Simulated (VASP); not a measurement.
# Sr (Fm-3m) in VASP: a series of runs

Runs on Sr. Level: PBE. Tasks: single point.

Everything below comes from runs of VASP 6.6.1. Logs are shortened: lines on timing, memory, paths and dates and some standing lists are left out, and cuts for length are marked.

## Step 1: The cell of the first run

It takes space group Fm-3m (No. 225, cubic). Conventional cell: a = 5.957 Å, b = 5.957 Å, c = 5.957 Å, α = 90.00°, β = 90.00°, γ = 90.00°. Sr (site symmetry m-3m) has 12 Sr at 4.21 Å within 5.5 Å.

## Step 2: Single point, PBE (52.84 Å³/atom)

Input file INCAR:

```
SYSTEM = Sr
  PREC = Accurate
  ENCUT = 520
  EDIFF = 1E-7
  ISMEAR = -1
  SIGMA = 0.1
  LREAL = .FALSE.
  LASPH = .TRUE.
  NELM = 80
  ALGO = Normal
  ISIF = 2
  LWAVE = .FALSE.
  LCHARG = .FALSE.
  GGA = PE
  NBANDS = 11
```

Input file KPOINTS:

```
Automatic mesh
0
G
  15 15 15
  0 0 0
```

Input file POSCAR:

```
Sr
1.0
    0.0000000000      2.9783323623      2.9783323623
    2.9783323623      0.0000000000      2.9783323623
    2.9783323623      2.9783323623      0.0000000000
Sr
1
Direct
    0.0000000000      0.0000000000      0.0000000000
```

Potentials or basis: VASP PAW PBE potentials, release 64 (Sr_sv).

Run with:

```bash
cat potpaw_PBE.64/Sr_sv/POTCAR > POTCAR
mpirun -np 1 vasp_std > vasp.out
```

OUTCAR:

```text
SYSTEM = Sr
   PREC = Accurate
   ENCUT = 520
   EDIFF = 1E-7
   ISMEAR = -1
   LREAL = .FALSE.
   LASPH = .TRUE.
   NELM = 80
   ISIF = 2
   GGA = PE

 ion  position               nearest neighbor table
   1  0.000  0.000  0.000-

  LATTYP: Found a face centered cubic cell.
 ALAT       =     5.9566647246

  Lattice vectors:

 A1 = (   0.0000000000,   2.9783323623,   2.9783323623)
 A2 = (   2.9783323623,   0.0000000000,   2.9783323623)
 A3 = (   2.9783323623,   2.9783323623,   0.0000000000)

Analysis of symmetry for initial positions (statically):
=====================================================================
 Subroutine PRICEL returns:
 Original cell was already a primitive cell.

 Routine SETGRP: Setting up the symmetry group for a
 face centered cubic supercell.

 Subroutine GETGRP returns: Found 48 space group operations
 (whereof 48 operations were pure point group operations)
 out of a pool of 48 trial point group operations.

The static configuration has the point symmetry O_h .

Analysis of symmetry for dynamics (positions and initial velocities):
=====================================================================
 Subroutine PRICEL returns:
 Original cell was already a primitive cell.

 Routine SETGRP: Setting up the symmetry group for a
 face centered cubic supercell.

 Subroutine GETGRP returns: Found 48 space group operations
 (whereof 48 operations were pure point group operations)
 out of a pool of 48 trial point group operations.

The dynamic configuration has the point symmetry O_h .

 Subroutine INISYM returns: Found 48 space group operations
 (whereof 48 operations are pure point group operations),
 and found     1 'primitive' translations

----------------------------------------------------------------------------------------

                                     Primitive cell

  volume of cell :      52.8384

  direct lattice vectors                    reciprocal lattice vectors
     0.000000000  2.978332362  2.978332362    -0.167879182  0.167879182  0.167879182
     2.978332362  0.000000000  2.978332362     0.167879182 -0.167879182  0.167879182
     2.978332362  2.978332362  0.000000000     0.167879182  0.167879182 -0.167879182

  length of vectors
     4.211998020  4.211998020  4.211998020     0.290775272  0.290775272  0.290775272

  position of ions in fractional coordinates (direct lattice)
     0.000000000  0.000000000  0.000000000

  ion indices of the primitive-cell ions
   primitive index   ion index
                 1           1

----------------------------------------------------------------------------------------

 KPOINTS: Automatic mesh

Automatic generation of k-mesh.
 Grid dimensions read from file:
 generate k-points for:   15   15   15

 Generating k-lattice:

  Cartesian coordinates                     Fractional coordinates (reciprocal lattice)
    -0.011191945  0.011191945  0.011191945     0.066666667  0.000000000  0.000000000
     0.011191945 -0.011191945  0.011191945     0.000000000  0.066666667  0.000000000
     0.011191945  0.011191945 -0.011191945     0.000000000  0.000000000  0.066666667

  Length of vectors
     0.019385018  0.019385018  0.019385018

  Shift w.r.t. Gamma in fractional coordinates (k-lattice)
     0.000000000  0.000000000  0.000000000

 Subroutine IBZKPT returns following result:
 ===========================================

 Found    120 irreducible k-points:

 Following reciprocal coordinates:
            Coordinates               Weight
  0.000000  0.000000  0.000000      1.000000
  0.066667  0.000000  0.000000      8.000000
  0.133333  0.000000  0.000000      8.000000
  0.200000  0.000000  0.000000      8.000000
  0.266667  0.000000  0.000000      8.000000
  0.333333  0.000000  0.000000      8.000000
[... 16 lines left out ...]
  0.133333  0.133333  0.000000      6.000000
  0.200000  0.133333  0.000000     24.000000
 [... further k-points ...]
   k-points           NKPTS =    120   k-points in BZ     NKDIM =    120   number of bands    NBANDS=     11
   number of dos      NEDOS =    301   number of ions     NIONS =      1
   total plane-waves  NPLWV =  32768
   dimension x,y,z NGX =    32 NGY =   32 NGZ =   32
   dimension x,y,z NGXF=    64 NGYF=   64 NGZF=   64
   ions per type =               1
   NGX,Y,Z   is equivalent  to a cutoff of  12.63, 12.63, 12.63 a.u.
   NGXF,Y,Z  is equivalent  to a cutoff of  25.26, 25.26, 25.26 a.u.
 SYSTEM =  Sr
   PREC   = accura    normal or accurate (medium, high low for compatibility)
   ISTART =      0    job   : 0-new  1-cont  2-samecut
   ICHARG =      2    charge: 1-file 2-atom 10-const
   ISPIN  =      1    spin polarized calculation?
   LNONCOLLINEAR =      F non collinear calculations
   LSORBIT =      F    spin-orbit coupling
   LASPH  =      T    aspherical Exc in radial PAW
   ENCUT  =  520.0 eV  38.22 Ry    6.18 a.u.   7.83  7.83  7.83*2*pi/ulx,y,z
   NELM   =     80;   NELMIN=  2; NELMDL= -5     # of ELM steps
   EDIFF  = 0.1E-06   stopping-criterion for ELM
   LREAL  =      F    real-space projection
   EDIFFG = 0.1E-05   stopping-criterion for IOM
   NSW    =      0    number of steps for IOM
   IBRION =     -1    ionic relax: 0-MD 1-quasi-New 2-CG
   NFREE  =      0    steps in history (QN), initial steepest desc. (CG)
   ISIF   =      2    stress and relaxation
   ISYM   =      2    0-nonsym 1-usesym 2-fastsym
   POTIM  = 0.5000    time-step for ionic-motion
   TEBEG  =    0.0;   TEEND  =   0.0 temperature during run
   PSTRESS=    0.0 pullay stress
   NELECT =      10.0000    total number of electrons
   NUPDOWN=      -1.0000    fix difference up-down
   EMIN   =  10.00;   EMAX   =-10.00  energy-range for DOS
   EFERMI =   0.00;   METHOD = LEGACY
   ISMEAR =    -1;   SIGMA  =   0.10  broadening in eV -4-tet -1-fermi 0-gaus
   EFERMI_NEDOS =   21; number of points for ismear=-14 and -15
   IALGO  =     38    algorithm
   IMIX   =      4    mixing-type and parameters
     AMIX     =   0.40;   BMIX     =  1.00
     AMIX_MAG =   1.60;   BMIX_MAG =  1.00
  volume/ion in A,a.u.               =      52.84       356.57
  Fermi-wavevector in a.u.,A,eV,Ry     =   0.939922  1.776194 12.020105  0.883453
  Thomas-Fermi vector in A             =   2.067282
   LORBIT       =      0    0 simple, 1 ext, 2 COOP (PROOUT), +10 PAW based schemes
   GGA     = PE    functional components
   LHFCALC =     F    Hartree Fock is set to
   AEXX    =    0.0000 exact exchange contribution
   IVDW    =     0    specifies the selected vdW correction
   LEPSILON=     F    determine dielectric tensor
   LRPA    =     F    only Hartree local field effects (RPA)
 non-spin polarized calculation
  energy-cutoff  :      520.00
  volume of cell :       52.84
 maximum number of plane-waves:      1440
   NGX = 15   NGY = 15   NGZ = 15

 number of electron      10.0000000 magnetization

 Free energy of the ion-electron system (eV)
  ---------------------------------------------------
  ext. energy  EPLUGINS =         0.00000000
  ---------------------------------------------------
  free energy    TOTEN  =        -1.65553398 eV

  energy without entropy =       -1.61405935  energy(sigma->0) =       -1.63479667

 E-fermi :   1.7084     XC(G=0):  -7.4721

 val. band max:        1.6928016086   @ k =  -0.3333   0.4000   0.1333
 cond. band min:       1.7535322273   @ k =  -0.2667   0.4667   0.2000
 fundamental gap:      0.0607306187
 Fermi energy:         1.7083577470

 k-point     1 :       0.0000    0.0000    0.0000
  band No.  band energies     occupation
      1     -34.8169      2.00000
      2     -16.6975      2.00000
      3     -16.6975      2.00000
      4     -16.6975      2.00000
      5      -1.9833      2.00000
      6       4.1102      0.00000
      7       4.1102      0.00000
      8       4.1102      0.00000
      9       5.6421      0.00000
     10       5.6421      0.00000
     11       8.9500      0.00000

 k-point     2 :       0.0667    0.0000    0.0000
  band No.  band energies     occupation
      1     -34.8162      2.00000
      2     -16.7075      2.00000
      3     -16.6988      2.00000
      4     -16.6988      2.00000
      5      -1.9087      2.00000
      6       3.9910      0.00000
      7       4.1466      0.00000
      8       4.1466      0.00000
      9       5.5915      0.00000
     10       5.5915      0.00000
     11       9.1490      0.00000

 k-point     3 :       0.1333    0.0000    0.0000
  band No.  band energies     occupation
      1     -34.8141      2.00000
      2     -16.7358      2.00000
      3     -16.7026      2.00000
      4     -16.7026      2.00000
      5      -1.6895      2.00000
      6       3.6886      0.00000
      7       4.2331      0.00000
      8       4.2331      0.00000
      9       5.4899      0.00000
     10       5.4899      0.00000
     11       9.5671      0.00000

 k-point     4 :       0.2000    0.0000    0.0000
  band No.  band energies     occupation
      1     -34.8111      2.00000
      2     -16.7771      2.00000
      3     -16.7081      2.00000
      4     -16.7081      2.00000
      5      -1.3406      2.00000
      6       3.3025      0.00000
      7       4.2926      0.00000
      8       4.2926      0.00000
      9       5.4693      0.00000
     10       5.4693      0.00000
     11       9.1261      0.00000
[... 239 lines left out ...]
 k-point    22 :      -0.0667    0.0667    0.0000
  band No.  band energies     occupation
      1     -34.8150      2.00000
      2     -16.7216      2.00000
      3     -16.7047      2.00000
      4     -16.6993      2.00000
      5      -1.7858      2.00000
      6       3.8212      0.00000
      7       4.1832      0.00000
      8       4.2133      0.00000
      9       5.4145      0.00000
     10       5.6265      0.00000
     11       9.4528      0.00000

 k-point    23 :       0.1333    0.1333    0.0000
  band No.  band energies     occupation
      1     -34.8132      2.00000
      2     -16.7348      2.00000
      3     -16.7111      2.00000
      4     -16.7111      2.00000
      5      -1.5924      2.00000
      6       3.5876      0.00000
      7       4.3076      0.00000
      8       4.3076      0.00000
      9       4.9788      0.00000
     10       5.7951      0.00000
     11       9.9245      0.00000

 k-point    24 :       0.2000    0.1333    0.0000
  band No.  band energies     occupation
      1     -34.8109      2.00000
      2     -16.7617      2.00000
      3     -16.7180      2.00000
      4     -16.7162      2.00000
      5      -1.3355      2.00000
      6       3.3307      0.00000
      7       4.3402      0.00000
      8       4.4093      0.00000
      9       4.7930      0.00000
     10       5.8622      0.00000
     11      10.0794      0.00000

 [... further k-points ...]

------------------------ aborting loop because EDIFF is reached ----------------------------------------

  FORCE on cell =-STRESS in cart. coord.  units (eV):
  Direction    XX          YY          ZZ          XY          YZ          ZX
  --------------------------------------------------------------------------------------
  -------------------------------------------------------------------------------------
  Total        0.1729619      0.1729619      0.1729619      0.0000000      0.0000000     -0.0000000
  in kB        5.2445901      5.2445901      5.2445901      0.0000000      0.0000000     -0.0000000
  external PRESSURE =       5.2445901 kB  Pullay stress =       0.0000000 kB

 VOLUME and BASIS-vectors are now :
 -----------------------------------------------------------------------------
  energy-cutoff  :      520.00
  volume of cell :       52.84
      direct lattice vectors                 reciprocal lattice vectors
     0.000000000  2.978332362  2.978332362    -0.167879182  0.167879182  0.167879182
     2.978332362  0.000000000  2.978332362     0.167879182 -0.167879182  0.167879182
     2.978332362  2.978332362  0.000000000     0.167879182  0.167879182 -0.167879182

 POSITION                                       TOTAL-FORCE (eV/Angst)
 -----------------------------------------------------------------------------------
      0.00000      0.00000      0.00000         0.000000      0.000000      0.000000
 -----------------------------------------------------------------------------------
    total drift:                                0.000000      0.000000      0.000000

  FREE ENERGIE OF THE ION-ELECTRON SYSTEM (eV)
  ---------------------------------------------------
  free  energy   TOTEN  =        -1.6555339812 eV

  energy  without entropy=       -1.6140593542  energy(sigma->0) =       -1.63479667
```

Wall time 21 s (1 thread of Intel Xeon 8481C, shared host); peak memory 0.22 GiB.

Results:

| Item | Value |
| --- | --- |
| Free energy | -1.6555 eV |
| Pressure | 0.5 GPa |
| Band gap on the k mesh | zero (filled and empty bands touch) |

(Continued in part 2 of 2.)

The gap in the log of VASP goes by the Fermi energy; the results here count the filled bands.